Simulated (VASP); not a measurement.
LiNbO3, 10 atoms in the cell. Symmetry: R-3c, No. 167, trigonal system. Conventional cell: a = 5.223 Å, b = 5.223 Å, c = 13.795 Å, α = 90.00°, β = 90.00°, γ = 120.00°. Within 2.6 Å of Li (site symmetry 32) lie 3 O at 1.99 Å. Within 2.6 Å of Nb (site symmetry -3) lie 6 O at 2.00 Å. Within 2.6 Å of O (site symmetry 2) lie 1 Li at 1.99 Å and 2 Nb at 2.00 Å. 

```yaml
Program: VASP 6.6.1
Task: single point
Functional: PBE
Potentials_or_basis: VASP PAW PBE potentials, release 64 (Li_sv, Nb_sv, O)
Cutoff: 520 eV
k_mesh: 6 × 6 × 6
Occupations: gaussian, width 0.02 eV
Spin: no spin polarisation
Dipole_correction: no
Further_INCAR_settings: ALGO = Normal; EDIFF = 1e-06; NBANDS = 45
```

Potentials or basis: VASP PAW PBE potentials, release 64 (Li_sv, Nb_sv, O).

The run is started by

```bash
$ cat potpaw_PBE.64/Li_sv/POTCAR potpaw_PBE.64/Nb_sv/POTCAR potpaw_PBE.64/O/POTCAR > POTCAR
$ mpirun -np 1 vasp_std > vasp.out
```

Hardware: 1 thread of Intel(R) Xeon(R) 6975P-C (Granite Rapids), on a shared host.

Task: Estimate the wall time of this run.

Result: Run time: 110 s on 1 thread of Intel(R) Xeon(R) 6975P-C (Granite Rapids), with other jobs on the host, peak memory 0.31 GiB. Counts: scf iterations 15, k points 32.
